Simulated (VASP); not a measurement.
Write the native input for VASP 6.6.1 that does the following.

```
Task                   : single point
Functional             : r2SCAN
Potentials or basis    : VASP PAW PBE potentials, release 64 (Ti_sv, C)
Cutoff                 : 520 eV
k mesh                 : 18 × 18 × 18
Occupations            : gaussian, width 0.15 eV
Spin                   : no spin polarisation
Dipole correction      : no
Further INCAR settings : ALGO = Normal; EDIFF = 1e-06; NBANDS = 15
```

The system is TiC.

```xyz
2
Lattice="0.0000 2.1424 2.1640 2.1856 0.0000 2.1640 2.1856 2.1424 0.0000" Properties=species:S:1:pos:R:3 pbc="T T T"
Ti    0.0000    0.0000    0.0000
C     2.1856    2.1424    2.1640
```

This cell differs from its parent crystal: strain +0.0100 x Voigt [1, -1, 0, 0, 0, 0].

The input as run:

POSCAR

```
TiC
1.0
    0.0000000000      2.1423600000      2.1640000000
    2.1856400000      0.0000000000      2.1640000000
    2.1856400000      2.1423600000      0.0000000000
Ti C
1 1
Direct
    0.0000000000      0.0000000000      0.0000000000
    0.5000000000      0.5000000000      0.5000000000
```

INCAR.step1

```
PREC = Accurate
ENCUT = 520
ISMEAR = 0
SIGMA = 0.15
LREAL = F
LASPH = T
NELM = 80
NBANDS = 15
GGA = PE
ALGO = Normal
EDIFF = 1E-4
LWAVE = T
LCHARG = F
```

INCAR.step2

```
PREC = Accurate
ENCUT = 520
EDIFF = 1E-6
ISMEAR = 0
SIGMA = 0.15
LREAL = F
LASPH = T
NELM = 80
ALGO = Normal
ISIF = 2
LWAVE = F
LCHARG = F
METAGGA = R2SCAN
LMIXTAU = T
NBANDS = 15
ISTART = 1
```

KPOINTS

```
Automatic mesh
0
Gamma
  18 18 18
```

Potentials or basis: VASP PAW PBE potentials, release 64 (Ti_sv, C).

The run is started by

```bash
$ cat potpaw_PBE.64/Ti_sv/POTCAR potpaw_PBE.64/C/POTCAR > POTCAR
$ cp INCAR.step1 INCAR
$ mpirun -np 1 vasp_std > vasp.out
$ cp INCAR.step2 INCAR
$ mpirun -np 1 vasp_std > vasp.out
```

It gave:

```yaml
Pressure: 1.1 GPa
Band_gap_on_the_k_mesh: zero (bands 8 and 9 overlap by 1.52 eV)
```

Caveat: the cell differs from its parent crystal (strain +0.0100 x Voigt [1, -1, 0, 0, 0, 0]); the stress differs along the axes, from -3 to 5 GPa; the PAW data sets were made with another functional, which shifts forces and pressure a little.

Wall time 9.6 min on 1 thread of Intel(R) Xeon(R) 6975P-C (Granite Rapids) (shared host), peak memory 0.37 GiB.
